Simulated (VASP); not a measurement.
# NdBeF2 (P6/mmm) in VASP: single point with PBE

Aim: the single point of NdBeF2 with PBE.

All numbers are computed with VASP 6.6.1; they aren't measurements. Logs are shortened: lines on timing, memory, paths and dates and some standing lists are left out, and cuts for length are marked.

### 1 The cell of the first run

Symmetry: P6/mmm, No. 191, hexagonal system. Conventional cell: a = 4.181 Å, b = 4.181 Å, c = 6.192 Å, α = 90.00°, β = 90.00°, γ = 120.00°. Within 3.2 Å of Nd (site symmetry 6/mmm) lie 6 F at 2.41 Å and 2 Be at 3.10 Å. Within 4.2 Å of Be (site symmetry 6/mmm) lie 2 Nd at 3.10 Å and 12 F at 3.93 Å and 6 Be at 4.18 Å. Within 3.2 Å of F (site symmetry -6m2) lie 3 Nd at 2.41 Å and 3 F at 2.41 Å.

### 2 Single point, PBE

INCAR reads:

```
SYSTEM = NdBeF2
PREC     = Accurate       ! precision mode
ENCUT    = 600            ! plane-wave cutoff, eV
EDIFF    = 1E-6           ! SCF threshold, eV
ISMEAR   = 0              ! smearing method
SIGMA    = 0.1            ! smearing width, eV
LREAL    = .FALSE.        ! projectors in reciprocal space
LASPH    = .TRUE.         ! aspherical terms in the spheres
NELM     = 200            ! most SCF steps
ALGO     = Normal         ! electronic algorithm
ISIF     = 2              ! what is computed and relaxed
LWAVE    = .FALSE.        ! write WAVECAR
LCHARG   = .TRUE.         ! write CHGCAR
GGA      = PE             ! functional
LELF     = .TRUE.         ! ELF
LVHAR    = .TRUE.       
NBANDS   = 23             ! bands
GGA_COMPAT= .FALSE.      
LMAXMIX  = 6              ! l up to which the mixer works
```

KPOINTS reads:

```
regular mesh
0
G
  12 12 8
  0 0 0
```

POSCAR reads:

```
NdBeF2
1.0
    4.1808443051      0.0000000000      0.0000000000
   -2.0904221525      3.6207173775      0.0000000000
    0.0000000000      0.0000000000      6.1917686178
Nd Be F
1 1 2
Direct
    0.0000000000      0.0000000000      0.0000000000
    0.0000000000      0.0000000000      0.5000000000
    0.3333333333      0.6666666667      0.0000000000
    0.6666666667      0.3333333333      0.0000000000
```

Potentials or basis: VASP PAW PBE potentials, release 64 (Nd, Be, F).

Run with:

```bash
$ cat potpaw_PBE.64/Nd/POTCAR potpaw_PBE.64/Be/POTCAR potpaw_PBE.64/F/POTCAR > POTCAR
$ mpirun -np 1 vasp_std > vasp.out
```

OUTCAR:

```text
SYSTEM = NdBeF2
   PREC = Accurate
   ENCUT = 600
   EDIFF = 1E-6
   ISMEAR = 0
   LREAL = .FALSE.
   LASPH = .TRUE.
   NELM = 200
   ISIF = 2
   GGA = PE

 ion  position               nearest neighbor table
   1  0.000  0.000  0.000-   3 2.41   4 2.41   3 2.41   4 2.41   4 2.41   3 2.41
   2  0.000  0.000  0.500-
   3  0.333  0.667  0.000-   1 2.41   1 2.41   1 2.41
   4  0.667  0.333  0.000-   1 2.41   1 2.41   1 2.41

  LATTYP: Found a hexagonal cell.
 ALAT       =     4.1808443051
 C/A-ratio  =     1.4809852188

  Lattice vectors:

 A1 = (   4.1808443051,   0.0000000000,   0.0000000000)
 A2 = (  -2.0904221525,   3.6207173775,   0.0000000000)
 A3 = (   0.0000000000,   0.0000000000,   6.1917686178)

Analysis of symmetry for initial positions (statically):
=====================================================================
 Subroutine PRICEL returns:
 Original cell was already a primitive cell.

 Routine SETGRP: Setting up the symmetry group for a
 hexagonal supercell.

 Subroutine GETGRP returns: Found 24 space group operations
 (whereof 24 operations were pure point group operations)
 out of a pool of 24 trial point group operations.

The static configuration has the point symmetry D_6h.

Analysis of symmetry for dynamics (positions and initial velocities):
=====================================================================
 Subroutine PRICEL returns:
 Original cell was already a primitive cell.

 Routine SETGRP: Setting up the symmetry group for a
 hexagonal supercell.

 Subroutine GETGRP returns: Found 24 space group operations
 (whereof 24 operations were pure point group operations)
 out of a pool of 24 trial point group operations.

The dynamic configuration has the point symmetry D_6h.

 Subroutine INISYM returns: Found 24 space group operations
 (whereof 24 operations are pure point group operations),
 and found     1 'primitive' translations

----------------------------------------------------------------------------------------

                                     Primitive cell

  volume of cell :      93.7289

  direct lattice vectors                    reciprocal lattice vectors
     4.180844305  0.000000000  0.000000000     0.239186137  0.138094181  0.000000000
    -2.090422152  3.620717378  0.000000000     0.000000000  0.276188362  0.000000000
     0.000000000  0.000000000  6.191768618     0.000000000  0.000000000  0.161504743

  length of vectors
     4.180844305  4.180844305  6.191768618     0.276188362  0.276188362  0.161504743

  position of ions in fractional coordinates (direct lattice)
     0.000000000  0.000000000  0.000000000
     0.000000000  0.000000000  0.500000000
     0.333333333  0.666666667  0.000000000
     0.666666667  0.333333333  0.000000000

  ion indices of the primitive-cell ions
   primitive index   ion index
                 1           1
                 2           2
                 3           3
                 4           4

----------------------------------------------------------------------------------------

 KPOINTS: regular mesh

Automatic generation of k-mesh.
 Grid dimensions read from file:
 generate k-points for:   12   12    8

 Generating k-lattice:

  Cartesian coordinates                     Fractional coordinates (reciprocal lattice)
     0.019932178  0.011507848  0.000000000     0.083333333  0.000000000  0.000000000
     0.000000000  0.023015697  0.000000000     0.000000000  0.083333333  0.000000000
     0.000000000  0.000000000  0.020188093     0.000000000  0.000000000  0.125000000

  Length of vectors
     0.023015697  0.023015697  0.020188093

  Shift w.r.t. Gamma in fractional coordinates (k-lattice)
     0.000000000  0.000000000  0.000000000

 Subroutine IBZKPT returns following result:
 ===========================================

 Found     95 irreducible k-points:

 Following reciprocal coordinates:
            Coordinates               Weight
  0.000000  0.000000  0.000000      1.000000
  0.083333 -0.000000  0.000000      6.000000
  0.166667 -0.000000  0.000000      6.000000
  0.250000 -0.000000  0.000000      6.000000
  0.333333 -0.000000  0.000000      6.000000
  0.416667 -0.000000  0.000000      6.000000
[... 16 lines left out ...]
  0.250000 -0.000000  0.125000     12.000000
  0.333333 -0.000000  0.125000     12.000000
 [... further k-points ...]
   k-points           NKPTS =     95   k-points in BZ     NKDIM =     95   number of bands    NBANDS=     23
   number of dos      NEDOS =    301   number of ions     NIONS =      4
   total plane-waves  NPLWV =  64800
   dimension x,y,z NGX =    36 NGY =   36 NGZ =   50
   dimension x,y,z NGXF=    72 NGYF=   72 NGZF=  100
   ions per type =               1   1   2
   NGX,Y,Z   is equivalent  to a cutoff of  14.31, 14.31, 13.42 a.u.
   NGXF,Y,Z  is equivalent  to a cutoff of  28.63, 28.63, 26.85 a.u.
 SYSTEM =  NdBeF2
   PREC   = accura    normal or accurate (medium, high low for compatibility)
   ISTART =      0    job   : 0-new  1-cont  2-samecut
   ICHARG =      2    charge: 1-file 2-atom 10-const
   ISPIN  =      1    spin polarized calculation?
   LNONCOLLINEAR =      F non collinear calculations
   LSORBIT =      F    spin-orbit coupling
   LASPH  =      T    aspherical Exc in radial PAW
   ENCUT  =  600.0 eV  44.10 Ry    6.64 a.u.   8.35  8.35 12.37*2*pi/ulx,y,z
   NELM   =    200;   NELMIN=  2; NELMDL= -5     # of ELM steps
   EDIFF  = 0.1E-05   stopping-criterion for ELM
   LREAL  =      F    real-space projection
   EDIFFG = 0.1E-04   stopping-criterion for IOM
   NSW    =      0    number of steps for IOM
   IBRION =     -1    ionic relax: 0-MD 1-quasi-New 2-CG
   NFREE  =      0    steps in history (QN), initial steepest desc. (CG)
   ISIF   =      2    stress and relaxation
   ISYM   =      2    0-nonsym 1-usesym 2-fastsym
   POTIM  = 0.5000    time-step for ionic-motion
   TEBEG  =    0.0;   TEEND  =   0.0 temperature during run
   PSTRESS=    0.0 pullay stress
   NELECT =      30.0000    total number of electrons
   NUPDOWN=      -1.0000    fix difference up-down
   EMIN   =  10.00;   EMAX   =-10.00  energy-range for DOS
   EFERMI =   0.00;   METHOD = LEGACY
   ISMEAR =     0;   SIGMA  =   0.10  broadening in eV -4-tet -1-fermi 0-gaus
   EFERMI_NEDOS =   21; number of points for ismear=-14 and -15
   IALGO  =     38    algorithm
   IMIX   =      4    mixing-type and parameters
     AMIX     =   0.40;   BMIX     =  1.00
     AMIX_MAG =   1.60;   BMIX_MAG =  1.00
  volume/ion in A,a.u.               =      23.43       158.13
  Fermi-wavevector in a.u.,A,eV,Ry     =   1.119844  2.116198 17.062389  1.254050
  Thomas-Fermi vector in A             =   2.256486
   LORBIT       =      0    0 simple, 1 ext, 2 COOP (PROOUT), +10 PAW based schemes
   GGA     = PE    functional components
   LHFCALC =     F    Hartree Fock is set to
   AEXX    =    0.0000 exact exchange contribution
   IVDW    =     0    specifies the selected vdW correction
   LEPSILON=     F    determine dielectric tensor
   LRPA    =     F    only Hartree local field effects (RPA)
 non-spin polarized calculation
 Gauss-broadening in eV      SIGMA  =   0.10
  energy-cutoff  :      600.00
  volume of cell :       93.73
 maximum number of plane-waves:      3168
 NGX is ok and might be reduce to    36

 number of electron      30.0000008 magnetization

 Free energy of the ion-electron system (eV)
  ---------------------------------------------------
  ext. energy  EPLUGINS =         0.00000000
  ---------------------------------------------------
  free energy    TOTEN  =       -19.32538987 eV

  energy without entropy =      -19.14470952  energy(sigma->0) =      -19.23504969

 E-fermi :   1.7093     XC(G=0):  -7.9391

 val. band max:        1.7091675308   @ k =   0.2500   0.2500   0.1250
 cond. band min:       1.7111601410   @ k =   0.3333   0.2500   0.1250
 fundamental gap:      0.0019926102
 Fermi energy:         1.7092615856

 k-point     1 :       0.0000    0.0000    0.0000
  band No.  band energies     occupation
      1     -35.5217      2.00000
      2     -23.0451      2.00000
      3     -22.1350      2.00000
      4     -16.7897      2.00000
      5     -16.7623      2.00000
      6     -16.7623      2.00000
[... 15 lines left out ...]
     22       5.2337      0.00000
     23       5.2337      0.00000

 k-point     2 :       0.0833   -0.0000    0.0000
  band No.  band energies     occupation
      1     -35.5182      2.00000
      2     -23.0658      2.00000
      3     -22.1553      2.00000
      4     -16.7861      2.00000
      5     -16.7731      2.00000
      6     -16.7156      2.00000
[... 15 lines left out ...]
     22       5.1472      0.00000
     23       5.1929      0.00000

 k-point     3 :       0.1667   -0.0000    0.0000
  band No.  band energies     occupation
      1     -35.5087      2.00000
      2     -23.1179      2.00000
      3     -22.2157      2.00000
      4     -16.8024      2.00000
      5     -16.7763      2.00000
      6     -16.5830      2.00000
[... 15 lines left out ...]
     22       4.4193      0.00000
     23       5.0976      0.00000

 k-point     4 :       0.2500   -0.0000    0.0000
  band No.  band energies     occupation
      1     -35.4956      2.00000
      2     -23.1792      2.00000
      3     -22.3082      2.00000
      4     -16.8418      2.00000
      5     -16.7629      2.00000
      6     -16.3905      2.00000
[... 15 lines left out ...]
     22       3.6329      0.00000
     23       4.9361      0.00000

 k-point     5 :       0.3333   -0.0000    0.0000
  band No.  band energies     occupation
      1     -35.4825      2.00000
      2     -23.2298      2.00000
      3     -22.4112      2.00000
      4     -16.8806      2.00000
      5     -16.7494      2.00000
      6     -16.1845      2.00000
[... 15 lines left out ...]
     22       3.5540      0.00000
     23       4.7998      0.00000

 k-point     6 :       0.4167   -0.0000    0.0000
  band No.  band energies     occupation
      1     -35.4728      2.00000
      2     -23.2598      2.00000
      3     -22.4932      2.00000
      4     -16.9085      2.00000
      5     -16.7395      2.00000
      6     -16.0248      2.00000
[... 15 lines left out ...]
     22       3.7270      0.00000
     23       4.7037      0.00000

 k-point     7 :       0.5000   -0.0000    0.0000
  band No.  band energies     occupation
      1     -35.4693      2.00000
      2     -23.2692      2.00000
      3     -22.5246      2.00000
      4     -16.9186      2.00000
      5     -16.7358      2.00000
      6     -15.9644      2.00000
[... 353 lines left out ...]
     22       4.9380      0.00000
     23       4.9380      0.00000

 k-point    21 :       0.0833   -0.0000    0.1250
  band No.  band energies     occupation
      1     -35.5182      2.00000
      2     -23.0658      2.00000
      3     -22.1553      2.00000
      4     -16.7863      2.00000
      5     -16.7731      2.00000
      6     -16.7155      2.00000
[... 15 lines left out ...]
     22       4.7956      0.00000
     23       4.8847      0.00000

 k-point    22 :       0.1667   -0.0000    0.1250
  band No.  band energies     occupation
      1     -35.5087      2.00000
      2     -23.1179      2.00000
      3     -22.2157      2.00000
      4     -16.8024      2.00000
      5     -16.7765      2.00000
      6     -16.5830      2.00000
[... 15 lines left out ...]
     22       4.3186      0.00000
     23       4.7456      0.00000

 k-point    23 :       0.2500   -0.0000    0.1250
  band No.  band energies     occupation
      1     -35.4956      2.00000
      2     -23.1792      2.00000
      3     -22.3082      2.00000
      4     -16.8418      2.00000
      5     -16.7630      2.00000
      6     -16.3904      2.00000
[... 15 lines left out ...]
     22       3.6534      0.00000
     23       4.5692      0.00000

 k-point    24 :       0.3333   -0.0000    0.1250
  band No.  band energies     occupation
      1     -35.4825      2.00000
      2     -23.2298      2.00000
      3     -22.4112      2.00000
      4     -16.8806      2.00000
      5     -16.7495      2.00000
      6     -16.1845      2.00000
[... 15 lines left out ...]
     22       3.2928      0.00000
     23       4.4060      0.00000

 [... further k-points ...]
[... 5 lines left out ...]
  --------------------------------------------------------------------------------------
  -------------------------------------------------------------------------------------
  Total       -0.2797114     -0.2797114     -0.4736197     -0.0000000      0.0000000     -0.0000000
  in kB       -4.7813155     -4.7813155     -8.0959354     -0.0000000      0.0000000     -0.0000000
  external PRESSURE =      -5.8861888 kB  Pullay stress =       0.0000000 kB

 VOLUME and BASIS-vectors are now :
 -----------------------------------------------------------------------------
  energy-cutoff  :      600.00
  volume of cell :       93.73
      direct lattice vectors                 reciprocal lattice vectors
     4.180844305  0.000000000  0.000000000     0.239186137  0.138094181  0.000000000
    -2.090422152  3.620717378  0.000000000     0.000000000  0.276188362  0.000000000
     0.000000000  0.000000000  6.191768618     0.000000000  0.000000000  0.161504743

 POSITION                                       TOTAL-FORCE (eV/Angst)
 -----------------------------------------------------------------------------------
      0.00000      0.00000      0.00000         0.000000     -0.000000     -0.000000
      0.00000      0.00000      3.09588         0.000000     -0.000000     -0.000000
     -0.00000      2.41381      0.00000        -0.000000      0.000000      0.000000
      2.09042      1.20691      0.00000         0.000000     -0.000000     -0.000000
 -----------------------------------------------------------------------------------
    total drift:                               -0.000000      0.000000      0.000000

  FREE ENERGIE OF THE ION-ELECTRON SYSTEM (eV)
  ---------------------------------------------------
  free  energy   TOTEN  =       -19.3253898711 eV

  energy  without entropy=      -19.1447095184  energy(sigma->0) =      -19.23504969
```

Run time: 6.8 min. Hardware: 1 thread of Intel Xeon 8481C, shared host; peak memory 0.45 GiB.

Results:

```yaml
Free_energy: -19.3254 eV
Pressure: -0.6 GPa
Band_gap_on_the_k_mesh: zero (bands 15 and 16 overlap by 0.06 eV)
```

Caveat: spin-orbit coupling is left out, which moves the levels of the heavy elements; the run has no spin polarisation; semilocal functionals describe open f shells poorly, which spoils levels, moments and volumes. With open d or f shells a metallic result of PBE can be an artefact of self-interaction; +U or a hybrid may open a gap.
